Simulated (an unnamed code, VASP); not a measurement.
**Two plane-wave programs on InSb**

```
CELL_PARAMETERS angstrom
-0.02680 3.23070 3.25750
3.23070 -0.02680 3.25750
3.20389 3.20389 0.00000
ATOMIC_POSITIONS crystal
In 0.99868 0.99868 0.00132
Sb 0.25132 0.25132 0.24868
```

Change from the starting cell: strained cell.

Alike in both runs: task relaxation of the atoms; functional LDA; k mesh 10 × 10 × 10; occupations gaussian, width 0.1 eV; no spin polarisation.

|  | VASP | unnamed code |
| --- | --- | --- |
| version | VASP 6.6.1 | unnamed code |
| potentials or method | VASP PAW LDA potentials, release 64 (In_d, Sb), cutoff 450 eV | scalar-relativistic, plane waves, PAW |
| valence electrons in the cell | 18 | 28 |

```tsv
	VASP	unnamed code	unnamed code less VASP
gap on the k mesh at the Fermi level, each at its own relaxed structure (eV)	0.10	0.10	0.000
```

LDA's correlation is that of Perdew and Zunger in VASP and of Perdew and Wang (1992) in the unnamed code. VASP's potentials hold 18 valence electrons a cell and the unnamed code's 28, so a difference there can come from the potentials and not from the codes. The unnamed code's warnings: stress scf threshold loose.

Neither program's run includes spin-orbit coupling.

Time and hardware:

|  | VASP | unnamed code |
| --- | --- | --- |
| wall time | not given | 13 s |
| run on | 1 core | 4 threads |
| processor | Intel Xeon 6975P-C | Arm Neoverse V2 |
| launch command | `mpirun -np 1 vasp_std > vasp.out` | `dft run input.yaml --threads 4 --pin off --max-ram 10240MiB --backend cpu --events-out ev --progress --plain --runs-dir out` |

Each time is that of a single run on a host shared with other jobs, which can slow it. The unnamed code's time covers its whole relaxation, of 3 steps. The unnamed code was a development build.
